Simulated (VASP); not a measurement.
Set up this calculation in VASP 6.6.1, as the native input.

```
Task                   : single point
Functional             : PBE
Potentials or basis    : VASP PAW PBE potentials, release 64 (Y_sv, B, N)
Cutoff                 : 600 eV
k mesh                 : 4 × 4 × 2
Occupations            : gaussian, width 0.15 eV
Spin                   : no spin polarisation
Dipole correction      : no
Further INCAR settings : ALGO = Normal; EDIFF = 1e-06; NBANDS = 29
```

The structure of Y2BN3 lies in POSCAR:

```
Y2BN3
1.0
    3.5838799307      0.0000000000      0.0000000000
   -1.7919399653      3.1037310641      0.0000000000
    0.0000000000      0.0000000000      8.6956209072
Y B N
2 1 3
Direct
    0.0000000000      0.0000000000      0.2274136181
    0.0000000000      0.0000000000      0.7725863819
    0.0000000000      0.0000000000      0.5000000000
    0.3333333333      0.6666666667      0.5000000000
    0.6666666667      0.3333333333      0.5000000000
    0.0000000000      0.0000000000      0.0000000000
```

The cell was generated, and may not be a known phase.

One way to write it, as run:

INCAR

```
SYSTEM = Y2BN3
PREC = Accurate
ENCUT = 600
EDIFF = 1E-6
ISMEAR = 0
SIGMA = 0.15
LREAL = .FALSE.
LASPH = .TRUE.
NELM = 120
ALGO = Normal
ISIF = 2
LWAVE = .FALSE.
LCHARG = .FALSE.
GGA = PE
NBANDS = 29
GGA_COMPAT = .FALSE.
```

KPOINTS

```
regular mesh
0
G
  4 4 2
  0 0 0
```

Potentials or basis: VASP PAW PBE potentials, release 64 (Y_sv, B, N).

Run with:

```bash
$ cat potpaw_PBE.64/Y_sv/POTCAR potpaw_PBE.64/B/POTCAR potpaw_PBE.64/N/POTCAR > POTCAR
$ mpirun -np 1 vasp_std > vasp.out
```

It gave:

```
Pressure               : -0.1 GPa
Largest force          : 0.010 eV/Å
Band gap on the k mesh : zero (bands 20 and 21 overlap by 1.57 eV)
```

Caveat: the k points lie up to 0.51 Å⁻¹ apart, too coarse for converged energies and pressures of a metal.

It took 51 s on 1 thread of Intel Xeon 8481C (shared host), peak memory 0.26 GiB.
